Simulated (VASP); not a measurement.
# SnO in VASP: relaxation of the atoms with PBE+D3(BJ)

Aim: the relaxation of the atoms of SnO with PBE+D3(BJ).

Program: VASP 6.6.1. These are calculated values, not measurements. Logs are shortened: lines on timing, memory, paths and dates and some standing lists are left out, and cuts for length are marked.

## (1) The cell of the first run

The cell holds a slab with vacuum, 8 atoms: a = 3.821 Å, b = 3.821 Å, c = 42.056 Å, α = 90.00°, β = 90.00°, γ = 90.00°.

## (2) Relaxation of the atoms, PBE+D3(BJ)

File INCAR:

```
PREC = Accurate ; ENCUT = 520
EDIFF = 1E-6 ; ISMEAR = 0
SIGMA = 0.02 ; LREAL = False
LASPH = True ; NELM = 80
ALGO = Normal ; ISIF = 2
LWAVE = False ; LCHARG = False
LDIPOL = True ; IDIPOL = 3
DIPOL = 0.5 0.5 0.500 ; GGA = PE
IVDW = 12 ; IBRION = 2
NSW = 70 ; EDIFFG = -0.01
KPAR = 4
```

File KPOINTS:

```
Automatic mesh
0
Gamma
  6 6 1
```

File POSCAR:

```
SnO
1.0
    3.8205604524      0.0000000000      0.0000000000
    0.0000000000      3.8205604524      0.0000000000
    0.0000000000      0.0000000000     42.0562029175
Sn O
4 4
Selective dynamics
Direct
    0.5000000000      0.0000000000      0.4045550846  F F T
    0.0000000000      0.5000000000      0.4607667862  T T T
    0.0000000000      0.5000000000      0.5392332138  F F T
    0.5000000000      0.0000000000      0.5954449154  T T T
    0.0000000000      0.0000000000      0.4326609354  T T T
    0.5000000000      0.5000000000      0.4326609354  T T T
    0.5000000000      0.5000000000      0.5673390646  T T T
    0.0000000000      0.0000000000      0.5673390646  T T T
```

Potentials or basis: VASP PAW PBE potentials, release 64 (Sn_d, O).

Command:

```sh
$ cat potpaw_PBE.64/Sn_d/POTCAR potpaw_PBE.64/O/POTCAR > POTCAR
$ mpirun -np 4 vasp_std > vasp.out
```

OUTCAR:

```text
PREC = Accurate
   ENCUT = 520
   EDIFF = 1E-6
   ISMEAR = 0
   LREAL = False
   LASPH = True
   NELM = 80
   ISIF = 2
   GGA = PE
   IVDW = 12
   IBRION = 2
   NSW = 70
   EDIFFG = -0.01
 IVDW          = 12

 ion  position               nearest neighbor table
   1  0.500  0.000  0.405-   5 2.25   6 2.25   6 2.25   5 2.25   2 3.59   2 3.59   2 3.59   2 3.59

   2  0.000  0.500  0.461-   5 2.25   6 2.25   5 2.25   6 2.25   3 3.30   1 3.59   1 3.59   1 3.59
                             1 3.59
   3  0.000  0.500  0.539-   7 2.25   8 2.25   8 2.25   7 2.25   2 3.30   4 3.59   4 3.59   4 3.59
                             4 3.59
   4  0.500  0.000  0.595-   7 2.25   8 2.25   7 2.25   8 2.25   3 3.59   3 3.59   3 3.59   3 3.59

   5  0.000  0.000  0.433-   2 2.25   2 2.25   1 2.25   1 2.25
   6  0.500  0.500  0.433-   2 2.25   2 2.25   1 2.25   1 2.25
   7  0.500  0.500  0.567-   3 2.25   3 2.25   4 2.25   4 2.25
   8  0.000  0.000  0.567-   3 2.25   3 2.25   4 2.25   4 2.25

  LATTYP: Found a simple tetragonal cell.
 ALAT       =     3.8205604524
 C/A-ratio  =    11.0078621819

  Lattice vectors:

 A1 = (   3.8205604524,   0.0000000000,   0.0000000000)
 A2 = (   0.0000000000,   3.8205604524,   0.0000000000)
 A3 = (   0.0000000000,   0.0000000000,  42.0562029175)

Analysis of symmetry for initial positions (statically):
=====================================================================
 Subroutine PRICEL returns:
 Original cell was already a primitive cell.

 Routine SETGRP: Setting up the symmetry group for a
 simple tetragonal supercell.

 Subroutine GETGRP returns: Found 16 space group operations
 (whereof  8 operations were pure point group operations)
 out of a pool of 16 trial point group operations.

The static configuration has the point symmetry D_2h.
 The point group associated with its full space group is D_4h.

Analysis of symmetry for dynamics (positions and initial velocities):
=====================================================================
 Subroutine PRICEL returns:
 Original cell was already a primitive cell.

 Routine SETGRP: Setting up the symmetry group for a
 simple tetragonal supercell.

 Subroutine GETGRP returns: Found 16 space group operations
 (whereof  8 operations were pure point group operations)
 out of a pool of 16 trial point group operations.

The dynamic configuration has the point symmetry D_2h.
 The point group associated with its full space group is D_4h.

Analysis of constrained symmetry for selective dynamics:
=====================================================================
 Subroutine PRICEL returns:
 Original cell was already a primitive cell.

 Routine SETGRP: Setting up the symmetry group for a
 simple tetragonal supercell.

 Subroutine GETGRP returns: Found 16 space group operations
 (whereof  8 operations were pure point group operations)
 out of a pool of 16 trial point group operations.

The constrained configuration has the point symmetry D_2h.
 The point group associated with its full space group is D_4h.

 Subroutine INISYM returns: Found 16 space group operations
 (whereof  8 operations are pure point group operations),
 and found     1 'primitive' translations

----------------------------------------------------------------------------------------

                                     Primitive cell

  volume of cell :     613.8810

  direct lattice vectors                    reciprocal lattice vectors
     3.820560452  0.000000000  0.000000000     0.261741703  0.000000000  0.000000000
     0.000000000  3.820560452  0.000000000     0.000000000  0.261741703  0.000000000
     0.000000000  0.000000000 42.056202918     0.000000000  0.000000000  0.023777705

  length of vectors
     3.820560452  3.820560452 42.056202918     0.261741703  0.261741703  0.023777705

  position of ions in fractional coordinates (direct lattice)
     0.500000000  0.000000000  0.404555085
     0.000000000  0.500000000  0.460766786
     0.000000000  0.500000000  0.539233214
     0.500000000  0.000000000  0.595444915
     0.000000000  0.000000000  0.432660935
     0.500000000  0.500000000  0.432660935
     0.500000000  0.500000000  0.567339065
     0.000000000  0.000000000  0.567339065

  ion indices of the primitive-cell ions
   primitive index   ion index
                 1           1
                 2           2
                 3           3
                 4           4
[... 19 lines left out ...]

  Length of vectors
     0.043623617  0.043623617  0.023777705

  Shift w.r.t. Gamma in fractional coordinates (k-lattice)
     0.000000000  0.000000000  0.000000000

 Subroutine IBZKPT returns following result:
 ===========================================

 Found     10 irreducible k-points:

 Following reciprocal coordinates:
            Coordinates               Weight
  0.000000  0.000000  0.000000      1.000000
  0.166667  0.000000  0.000000      4.000000
  0.333333  0.000000  0.000000      4.000000
  0.500000  0.000000  0.000000      2.000000
  0.166667  0.166667  0.000000      4.000000
  0.333333  0.166667  0.000000      8.000000
  0.500000  0.166667  0.000000      4.000000
  0.333333  0.333333  0.000000      4.000000
  0.500000  0.333333  0.000000      4.000000
  0.500000  0.500000  0.000000      1.000000
   k-points           NKPTS =     10   k-points in BZ     NKDIM =     10   number of bands    NBANDS=     48
   number of dos      NEDOS =    301   number of ions     NIONS =      8
   total plane-waves  NPLWV = 250880
   dimension x,y,z NGX =    28 NGY =   28 NGZ =  320
   dimension x,y,z NGXF=    56 NGYF=   56 NGZF=  640
   ions per type =               4   4
   NGX,Y,Z   is equivalent  to a cutoff of  12.18, 12.18, 12.65 a.u.
   NGXF,Y,Z  is equivalent  to a cutoff of  24.37, 24.37, 25.30 a.u.
 SYSTEM =  unknown system
   PREC   = accura    normal or accurate (medium, high low for compatibility)
   ISTART =      0    job   : 0-new  1-cont  2-samecut
   ICHARG =      2    charge: 1-file 2-atom 10-const
   ISPIN  =      1    spin polarized calculation?
   LNONCOLLINEAR =      F non collinear calculations
   LSORBIT =      F    spin-orbit coupling
   LASPH  =      T    aspherical Exc in radial PAW
   ENCUT  =  520.0 eV  38.22 Ry    6.18 a.u.   7.10  7.10 78.20*2*pi/ulx,y,z
   NELM   =     80;   NELMIN=  2; NELMDL= -5     # of ELM steps
   EDIFF  = 0.1E-05   stopping-criterion for ELM
   LREAL  =      F    real-space projection
   EDIFFG = -.1E-01   stopping-criterion for IOM
   NSW    =     70    number of steps for IOM
   IBRION =      2    ionic relax: 0-MD 1-quasi-New 2-CG
   NFREE  =      1    steps in history (QN), initial steepest desc. (CG)
   ISIF   =      2    stress and relaxation
   ISYM   =      2    0-nonsym 1-usesym 2-fastsym
   POTIM  = 0.5000    time-step for ionic-motion
   TEBEG  =    0.0;   TEEND  =   0.0 temperature during run
   PSTRESS=    0.0 pullay stress
   NELECT =      80.0000    total number of electrons
   NUPDOWN=      -1.0000    fix difference up-down
   EMIN   =  10.00;   EMAX   =-10.00  energy-range for DOS
   EFERMI =   0.00;   METHOD = LEGACY
   ISMEAR =     0;   SIGMA  =   0.02  broadening in eV -4-tet -1-fermi 0-gaus
   EFERMI_NEDOS =   21; number of points for ismear=-14 and -15
   IALGO  =     38    algorithm
   IMIX   =      4    mixing-type and parameters
     AMIX     =   0.40;   BMIX     =  1.00
     AMIX_MAG =   1.60;   BMIX_MAG =  1.00
  volume/ion in A,a.u.               =      76.74       517.83
  Fermi-wavevector in a.u.,A,eV,Ry     =   0.829997  1.568468  9.372996  0.688896
  Thomas-Fermi vector in A             =   1.942640
   LORBIT       =      0    0 simple, 1 ext, 2 COOP (PROOUT), +10 PAW based schemes
   GGA     = PE    functional components
   LHFCALC =     F    Hartree Fock is set to
   AEXX    =    0.0000 exact exchange contribution
   IVDW    =    12    specifies the selected vdW correction
   LEPSILON=     F    determine dielectric tensor
   LRPA    =     F    only Hartree local field effects (RPA)
 conjugate gradient relaxation of ions
 non-spin polarized calculation
 Gauss-broadening in eV      SIGMA  =   0.02
  energy-cutoff  :      520.00
  volume of cell :      613.88
 maximum number of plane-waves:     16576
   NGX = 15   NGY = 15   NGZ =157

--------------------------------------- Ionic step        1  -------------------------------------------

 number of electron      79.9999972 magnetization

 Free energy of the ion-electron system (eV)
  ---------------------------------------------------
  ext. energy  EPLUGINS =         0.00000000
  ---------------------------------------------------
  free energy    TOTEN  =       -44.55424391 eV

  energy without entropy =      -44.55424391  energy(sigma->0) =      -44.55424391

------------------------ aborting loop because EDIFF is reached ----------------------------------------

 Edisp (eV)   -1.32467

 E8    (eV) :    -0.5870
[... 123 lines left out ...]
  FREE ENERGIE OF THE ION-ELECTRON SYSTEM (eV)
  ---------------------------------------------------
  free  energy   TOTEN  =       -45.9523662004 eV

  energy  without entropy=      -45.9523662004  energy(sigma->0) =      -45.95236620

 dipolmoment           0.000000      0.000000      0.000000 electrons x Angstroem

[... ionic steps 4 to 23 ...]

--------------------------------------- Ionic step       24  -------------------------------------------

 number of electron      79.9999971 magnetization

------------------------ aborting loop because EDIFF is reached ----------------------------------------
[... 87 lines left out ...]
--------------------------------------- Ionic step       26  -------------------------------------------

 number of electron      79.9999971 magnetization

 dipolmoment           0.000000      0.000000     -0.000000 electrons x Angstroem

 Free energy of the ion-electron system (eV)
  ---------------------------------------------------
  ext. energy  EPLUGINS =         0.00000000
  ---------------------------------------------------
  free energy    TOTEN  =       -45.14249378 eV

  energy without entropy =      -45.14249378  energy(sigma->0) =      -45.14249378

 E-fermi :  -2.4656     XC(G=0):  -2.8413

 val. band max:       -2.5642072417   @ k =   0.1667   0.1667   0.0000
 cond. band min:      -0.0894620464   @ k =   0.5000   0.0000   0.0000
 fundamental gap:      2.4747451953
 Fermi energy:        -2.4656090795

 k-point     1 :       0.0000    0.0000    0.0000
  band No.  band energies     occupation
      1     -23.3586      2.00000
      2     -23.3585      2.00000
      3     -23.0059      2.00000
      4     -23.0059      2.00000
      5     -22.9670      2.00000
      6     -22.9670      2.00000
[... 499 lines left out ...]
     47       2.7263      0.00000
     48       2.7263      0.00000

------------------------ aborting loop because EDIFF is reached ----------------------------------------

 vacuum level on the upper side and lower side of the slab       (xc-potential included)        -0.006        -0.006

 Edisp (eV)   -1.21378

 E8    (eV) :    -0.5377

  FORCE on cell =-STRESS in cart. coord.  units (eV):
  Direction    XX          YY          ZZ          XY          YZ          ZX
  --------------------------------------------------------------------------------------
  -------------------------------------------------------------------------------------
  Total      -0.00603    -0.00603    -0.07200    -0.00000     0.00000     0.00000
  in kB      -0.01574    -0.01574    -0.18790    -0.00000     0.00000     0.00000
  external pressure =       -0.07 kB  Pullay stress =        0.00 kB
[... 23 lines left out ...]
  FREE ENERGIE OF THE ION-ELECTRON SYSTEM (eV)
  ---------------------------------------------------
  free  energy   TOTEN  =       -46.3562775011 eV

  energy  without entropy=      -46.3562775011  energy(sigma->0) =      -46.35627750

 reached required accuracy - stopping structural energy minimisation

 vacuum level on the upper side and lower side of the slab         2.601         2.601
```

Run time: 17 min. Hardware: 4 MPI ranks of AMD EPYC 9R45 (Zen 5), shared host; peak memory 0.74 GiB.

What came out:

| Quantity | Value |
| --- | --- |
| Free energy | -46.3563 eV |
| Energy gained by relaxing | 59.7 meV/atom |
| Ionic steps | 26 |
| Band gap on the k mesh | 2.47 eV (least direct gap 2.61 eV) |
| Dispersion energy per atom | -0.152 eV |

The path:
```csv
step,energy change (eV),largest force on free atoms (eV/Å),pressure (GPa)
1,0.0000,1.1715,0.65
2,-0.0729,0.4064,0.96
3,-0.0735,0.4415,1.00
4,-0.1130,0.3721,0.99
5,-0.1871,0.8662,0.99
6,-0.1439,1.9015,1.08
7,-0.2005,1.2066,1.00
8,-0.2174,1.1520,0.96
9,-0.2641,0.9883,0.83
10,-0.3394,0.6638,0.59
11,-0.4247,0.1928,0.14
12,-0.3765,1.1737,-0.64
13,-0.4384,0.3922,-0.14
14,-0.4535,0.2579,-0.09
15,-0.4715,0.0993,0.08
16,-0.4718,0.1503,0.11
17,-0.4743,0.0743,0.07
18,-0.4754,0.0565,0.04
19,-0.4758,0.0994,-0.02
20,-0.4760,0.0724,0.00
21,-0.4771,0.0423,-0.04
22,-0.4771,0.0427,-0.04
23,-0.4773,0.0181,-0.01
24,-0.4773,0.0161,-0.01
25,-0.4774,0.0101,0.00
26,-0.4774,0.0067,-0.01
```

Final structure:
```
CELL_PARAMETERS angstrom
3.82056 0.00000 0.00000
0.00000 3.82056 0.00000
0.00000 0.00000 42.05620
ATOMIC_POSITIONS crystal
Sn 0.50000 0.00000 0.39088
Sn 0.00000 0.50000 0.44726
Sn 0.00000 0.50000 0.55274
Sn 0.50000 0.00000 0.60912
O 0.00000 0.00000 0.41907
O 0.50000 0.50000 0.41907
O 0.50000 0.50000 0.58093
O 0.00000 0.00000 0.58093
```

Caveat: spin-orbit coupling is left out, which moves the levels of the heavy elements.
